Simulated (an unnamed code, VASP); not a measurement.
## ZnS: VASP beside the unnamed code

INCAR

```
ALGO = Normal ; EDIFF = 1E-6
EDIFFG = -0.005 ; ENCUT = 600
GGA = PS ; IBRION = 2
ISIF = 3 ; ISMEAR = 0
LASPH = True ; LCHARG = False
LREAL = False ; LWAVE = False
NELM = 80 ; NSW = 100
PREC = Accurate ; SIGMA = 0.02
```

The input KPOINTS:

```
k-points
0
Gamma
  12 12 6
```

File POSCAR:

```
ZnS
1.0
    3.8057964671      0.0000000000      0.0000000000
   -1.9028982335      3.2959164221      0.0000000000
    0.0000000000      0.0000000000      6.2379816300
Zn S
2 2
Direct
    0.3333333300      0.6666666700      0.0001396800
    0.6666666700      0.3333333300      0.5001396800
    0.3333333300      0.6666666700      0.3748603200
    0.6666666700      0.3333333300      0.8748603200
```

Input for the unnamed code:

```yaml
crystal:
  lattice:
    - [3.8057964671, 0.0, 0.0]
    - [-1.9028982335, 3.2959164221, 0.0]
    - [0.0, 0.0, 6.23798163]
  atoms:
    - { symbol: Zn, position: [0.33333333, 0.66666667, 0.00013968] }
    - { symbol: Zn, position: [0.66666667, 0.33333333, 0.50013968] }
    - { symbol: S, position: [0.33333333, 0.66666667, 0.37486032] }
    - { symbol: S, position: [0.66666667, 0.33333333, 0.87486032] }
basis:
  ecutwfc: 420
kpoints:
  mp_grid: { grid: [12, 12, 6] }
hamiltonian:
  xc: pbesol
scf:
  occupations: { method: gaussian, width: 0.02 }
output:
  forces: true
  stress: true
  eigenvalues: true
  write_density: true
  write_potential: true
  elf: true
  volumetric_format: npy
relax:
  adjacent_minimum: "off"
  f_tol: 0.005
  max_steps: 80
  cell: { stress_tol: 0.05 }
```

Alike in both runs: task relaxation of cell and atoms; functional PBEsol; k mesh 12 × 12 × 6; occupations gaussian, width 0.02 eV; no spin polarisation.

|  | VASP | unnamed code |
| --- | --- | --- |
| version | VASP 6.6.1 | unnamed code |
| potentials or method | VASP PAW PBE potentials, release 64 (Zn, S) | scalar-relativistic, plane waves, PAW |
| plane-wave cutoff (eV) | 600 | 420 |
| valence electrons in the cell | 36 | 36 |

```csv
,VASP,unnamed code,unnamed code less VASP
"gap on the k mesh at the Fermi level, each at its own relaxed structure (eV)",2.15,2.16,+0.010
relaxed volume (Å³/atom),19.29,19.22,-0.065
relaxed length of the cell vector where the two differ most in proportion (Å),6.215,6.207,-0.0082
```

VASP's potentials were made for PBE, not for PBEsol.

Run times:

- unnamed code: 66 s of wall time on 1 thread of an Arm Neoverse V1, started by `dft run input.yaml --threads 1 --pin off --max-ram 2560MiB --backend cpu --events-out ev --progress --plain --runs-dir out`.

Each run was timed once on a host shared with other jobs, which can slow it. The unnamed code's time covers its whole relaxation, of 4 steps. The unnamed code was a development build.
